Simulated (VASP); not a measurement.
**GaN: single point with r2SCAN**

The system is GaN.

```
CELL_PARAMETERS angstrom
0.00000 2.29304 2.29304
2.29304 0.00000 2.29304
2.29304 2.29304 0.00000
ATOMIC_POSITIONS crystal
Ga 0.00000 0.00000 0.00000
N 0.75000 0.75000 0.75000
```

```
Program             : VASP 6.6.1
Task                : single point
Functional          : r2SCAN
Potentials or basis : VASP PAW PBE potentials, release 64 (Ga_d, N_h)
Cutoff              : 1460 eV
k mesh              : 10 × 10 × 10
Occupations         : gaussian, width 0.02 eV
Spin                : no spin polarisation
```

```
Pressure               : -9.2 GPa
Band gap on the k mesh : 1.77 eV
```

Levels at points of the mesh, in eV from the valence-band top:
| k point | band 6 | band 7 | band 8 | band 9 | band 10 | band 11 | band 12 | band 13 |
| --- | --- | --- | --- | --- | --- | --- | --- | --- |
| (0.00, 0.00, 0.00) | -13.51 | 0.00 | 0.00 | 0.00 | 1.77 | 10.67 | 10.67 | 10.67 |
| (0.50, 0.00, 0.00) | -12.38 | -6.82 | -0.93 | -0.93 | 4.79 | 9.16 | 10.72 | 10.72 |
| (0.50, 0.50, 0.00) | -12.00 | -6.00 | -2.60 | -2.60 | 3.75 | 6.92 | 12.18 | 14.37 |

Wall time 4.1 min on 1 thread of Intel(R) Xeon(R) Platinum 8259CL CPU @ 2.50GHz (Skylake/Cascade Lake), on a shared host, peak memory 0.32 GiB.

Caveat: the cell stands under tension; the PAW data sets were made with another functional, which shifts forces and pressure a little.
